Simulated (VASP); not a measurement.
# Ga2O3 (C2/m) in VASP: settings compared, part 2 of 2

VASP 6.6.1.

## Step 3: Single point, PBE

This run uses another cell than the first one, of 10.44 Å³/atom.

The input, INCAR:

```
SYSTEM = Ga2O3
PREC = Accurate
ENCUT = 520
EDIFF = 1E-7
ISMEAR = -1
SIGMA = 0.05
LREAL = .False.
LASPH = .True.
NELM = 100
ALGO = Normal
ISIF = 2
LWAVE = .False.
LCHARG = .False.
GGA = PE
NBANDS = 55
```

The input, KPOINTS:

```
Automatic mesh
0
Gamma
  4 4 2
  0 0 0
```

The input, POSCAR:

```
Ga2O3
1.0
    6.1070000000     -1.5185500000      0.0000000000
    6.1070000000      1.5185500000      0.0000000000
   -1.3859888959      0.0000000000      5.6300087380
Ga O
4 6
Direct
    0.3413400000      0.3413400000      0.6859800000
    0.6586600000      0.6586600000      0.3140200000
    0.9095000000      0.9095000000      0.2054000000
    0.0905000000      0.0905000000      0.7946000000
    0.5041000000      0.5041000000      0.7434000000
    0.4959000000      0.4959000000      0.2566000000
    0.8267000000      0.8267000000      0.4368000000
    0.1733000000      0.1733000000      0.5632000000
    0.8355000000      0.8355000000      0.8902000000
    0.1645000000      0.1645000000      0.1098000000
```

Potentials or basis: VASP PAW PBE potentials, release 64 (Ga_d, O).

Run with:

```
cat potpaw_PBE.64/Ga_d/POTCAR potpaw_PBE.64/O/POTCAR > POTCAR
mpirun -np 1 vasp_std > vasp.out
```

OUTCAR:

```text
SYSTEM = Ga2O3
   PREC = Accurate
   ENCUT = 520
   EDIFF = 1E-7
   ISMEAR = -1
   LREAL = .False.
   LASPH = .True.
   NELM = 100
   ISIF = 2
   GGA = PE

 ion  position               nearest neighbor table
   1  0.341  0.341  0.686-   5 1.94   9 1.94   9 1.94   8 2.01   7 2.07   7 2.07
   2  0.659  0.659  0.314-   6 1.94  10 1.94  10 1.94   7 2.01   8 2.07   8 2.07
   3  0.910  0.910  0.205-   6 1.83   6 1.83   9 1.83   7 1.86
   4  0.090  0.090  0.795-   5 1.83   5 1.83  10 1.83   8 1.86
   5  0.504  0.504  0.743-   4 1.83   4 1.83   1 1.94
   6  0.496  0.496  0.257-   3 1.83   3 1.83   2 1.94
   7  0.827  0.827  0.437-   3 1.86   2 2.01   1 2.07   1 2.07
   8  0.173  0.173  0.563-   4 1.86   1 2.01   2 2.07   2 2.07
   9  0.836  0.836  0.890-   3 1.83   1 1.94   1 1.94
  10  0.164  0.164  0.110-   4 1.83   2 1.94   2 1.94

  LATTYP: Found a base centered monoclinic cell.
 ALAT       =    12.2140000000
 B/A-ratio  =     0.2486572785
 C/A-ratio  =     0.4747093499
 COS(beta)  =    -0.2390419096

  Lattice vectors:
[... 190 lines left out ...]

 k-point     1 :       0.0000    0.0000    0.0000
  band No.  band energies     occupation
      1     -15.0518      2.00000
      2     -13.8880      2.00000
      3     -13.8521      2.00000
      4     -13.7263      2.00000
      5     -13.2535      2.00000
      6     -13.2386      2.00000
[... 801 lines left out ...]
     54      16.0615      0.00000
     55      16.8992      0.00000

------------------------ aborting loop because EDIFF is reached ----------------------------------------

  FORCE on cell =-STRESS in cart. coord.  units (eV):
  Direction    XX          YY          ZZ          XY          YZ          ZX
  --------------------------------------------------------------------------------------
  -------------------------------------------------------------------------------------
  Total        6.3385271      7.1955602      6.3697249      0.0000000      0.0000000      0.0518173
  in kB       97.2529656    110.4025519     97.7316377      0.0000000      0.0000000      0.7950408
  external PRESSURE =     101.7957184 kB  Pullay stress =       0.0000000 kB

 VOLUME and BASIS-vectors are now :
 -----------------------------------------------------------------------------
  energy-cutoff  :      520.00
  volume of cell :      104.42
      direct lattice vectors                 reciprocal lattice vectors
     6.107000000 -1.518550000  0.000000000     0.081873260 -0.329261467  0.020155462
     6.107000000  1.518550000  0.000000000     0.081873260  0.329261467  0.020155462
    -1.385988896  0.000000000  5.630008738     0.000000000  0.000000000  0.177619618

 POSITION                                       TOTAL-FORCE (eV/Angst)
 -----------------------------------------------------------------------------------
      3.21837      0.00000      3.86207         0.028487      0.000000     -0.058702
      7.60965      0.00000      1.76794        -0.028487      0.000000      0.058702
     10.82395      0.00000      1.15640        -0.109638      0.000000     -0.073464
      0.00406      0.00000      4.47360         0.109638      0.000000      0.073464
      5.12673      0.00000      4.18535        -0.158286      0.000000     -0.052688
      5.70128      0.00000      1.44466         0.158286      0.000000      0.052688
      9.49191      0.00000      2.45919         0.023981      0.000000      0.032912
      1.33610      0.00000      3.17082        -0.023981      0.000000     -0.032912
      8.97099      0.00000      5.01183        -0.216667      0.000000      0.114320
      1.85702      0.00000      0.61817         0.216667      0.000000     -0.114320
 -----------------------------------------------------------------------------------
    total drift:                                0.000000      0.000000      0.000000

  FREE ENERGIE OF THE ION-ELECTRON SYSTEM (eV)
  ---------------------------------------------------
  free  energy   TOTEN  =       -59.4598211657 eV

  energy  without entropy=      -59.4598211656  energy(sigma->0) =      -59.45982117
```

Wall time 3.1 min (1 thread of Intel Xeon Platinum 8275CL at 3.00GHz (Skylake/Cascade Lake), shared host); peak memory 0.34 GiB.

Results:

| Property | Result |
| --- | --- |
| Free energy | -59.4598 eV |
| Pressure | 10.2 GPa |
| Largest force | 0.245 eV/Å |
| Band gap on the k mesh | 2.42 eV (least direct gap 2.44 eV) |

Forces in eV/Å, atoms in the order of the input:
```
Ga   0.028  0.000 -0.059
Ga  -0.028  0.000  0.059
Ga  -0.110  0.000 -0.073
Ga   0.110  0.000  0.073
O   -0.158  0.000 -0.053
O    0.158  0.000  0.053
O    0.024  0.000  0.033
O   -0.024  0.000 -0.033
O   -0.217  0.000  0.114
O    0.217  0.000 -0.114
```

Caveat: the k points lie up to 0.56 Å⁻¹ apart.

## Step 4: Single point, revPBE+D4

This run uses another cell than the first one, of 10.56 Å³/atom.

The input, INCAR:

```
PREC = Accurate
ENCUT = 520
EDIFF = 1E-6
ISMEAR = -1
SIGMA = 0.05
LREAL = False
LASPH = True
NELM = 60
ALGO = Normal
ISIF = 2
LWAVE = False
LCHARG = True
GGA = RE
IVDW = 13
LELF = True
LVHAR = True
NBANDS = 55
```

The input, KPOINTS:

```
Automatic mesh
0
Gamma
  9 9 5
```

The input, POSCAR:

```
Ga2O3
1.0
    6.1184514364     -1.5259832735      0.0044596381
    6.1184514364      1.5259832735      0.0044596381
   -1.3844764941      0.0000000000      5.6562954557
Ga O
4 6
Direct
    0.3406761853      0.3406761853      0.6872123938
    0.6593238147      0.6593238147      0.3127876062
    0.9087984749      0.9087984749      0.2041249017
    0.0912015251      0.0912015251      0.7958750983
    0.5035785527      0.5035785527      0.7463991781
    0.4964214473      0.4964214473      0.2536008219
    0.8277622695      0.8277622695      0.4392262379
    0.1722377305      0.1722377305      0.5607737621
    0.8314425833      0.8314425833      0.8913371700
    0.1685574167      0.1685574167      0.1086628300
```

Run with:

```
cat potpaw_PBE.64/Ga_d/POTCAR potpaw_PBE.64/O/POTCAR > POTCAR
mpirun -np 1 vasp_std > vasp.out
```

Wall time 18 min (1 thread of Intel Xeon Platinum 8488C (Sapphire Rapids), shared host); peak memory 0.64 GiB.

Results (log left out):

* Free energy: -61.9078 eV
* Pressure: 0.4 GPa
* Largest force: 0.035 eV/Å
* Band gap on the k mesh: 2.36 eV (least direct gap 2.38 eV)
* Dispersion energy per atom: -0.585 eV

Forces on the atoms (eV/Å):
```
Ga   0.016  0.000  0.020
Ga  -0.016  0.000 -0.020
Ga   0.002  0.000 -0.008
Ga  -0.002  0.000  0.008
O    0.016  0.000  0.001
O   -0.016  0.000 -0.001
O    0.028  0.000 -0.021
O   -0.028  0.000  0.021
O   -0.012  0.000  0.033
O    0.012  0.000 -0.033
```

Stress tensor (GPa, compression positive):
```
0.37 0.00 0.03
0.00 0.50 0.00
0.03 0.00 0.38
```

Levels at points of the mesh, in eV from the valence-band top:
```tsv
k point	band 41	band 42	band 43	band 44	band 45	band 46	band 47	band 48
(0.00, 0.00, 0.00)	-0.66	-0.48	-0.27	-0.02	2.36	5.68	6.70	6.75
```

Caveat: the PAW data sets were made with another functional, which shifts forces and pressure a little.

## Step 5: The runs side by side

| level | cell | k mesh | gap on the mesh (eV) | pressure (GPa) | largest force (eV/Å) |
| --- | --- | --- | --- | --- | --- |
| revPBE | a = 6.165, b = 6.165, c = 5.680 Å, angles 103.4, 103.4, 27.9°, 10 atoms, atomic positions A | 9 × 9 × 5 | 3.09 | 29.6 | 0.67 |
| PBE | a = 6.293, b = 6.293, c = 5.798 Å, angles 103.4, 103.4, 27.9°, 10 atoms, atomic positions A | 4 × 4 × 2 | 2.42 | 10.2 | 0.24 |
| revPBE+D4 | a = 6.306, b = 6.306, c = 5.823 Å, angles 103.3, 103.3, 28.0°, 10 atoms, atomic positions B | 9 × 9 × 5 | 2.36 | 0.4 | 0.04 |

Alike in all rows: task single point; potentials or basis VASP PAW PBE potentials, release 64 (Ga_d, O); no spin polarisation; cutoff (eV) 520; smearing fermi-dirac 0.05 eV.

Caveats: some runs use coarse meshes; the PAW data sets were made with another functional, which shifts forces and pressure a little (at least some runs); the cell stands under pressure (at least some runs).

Absolute energies hang on the potentials; compare differences alone.
